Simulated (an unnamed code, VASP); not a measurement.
**Two plane-wave programs on LuAs**

```
Lu As
1.0
     0.00000    2.85583    2.85583
     2.85583    0.00000    2.85583
     2.85583    2.85583    0.00000
Lu As
1 1
Direct
  0.00000 0.00000 0.00000
  0.50000 0.50000 0.50000
```

Alike in both runs: task single point; functional r2SCAN; k mesh 10 × 10 × 10; no spin polarisation.

```csv
,VASP,unnamed code
version,VASP 6.6.1,unnamed code
potentials or method,"VASP PAW PBE potentials, release 64 (Lu, As)",PAW plane waves
plane-wave cutoff (eV),660,500
occupations,"fermi-dirac, width 0.1 eV",fermi-dirac
valence electrons in the cell,30,40
```

|  | VASP | unnamed code | unnamed code less VASP |
| --- | --- | --- | --- |
| pressure (GPa) | -1.0 | -1.5 | -0.51 |

VASP's potentials were made for PBE, not for r2SCAN. VASP's potentials hold 30 valence electrons a cell and the unnamed code's 40, so a difference there can come from the potentials and not from the codes.

Neither program's run includes spin-orbit coupling.
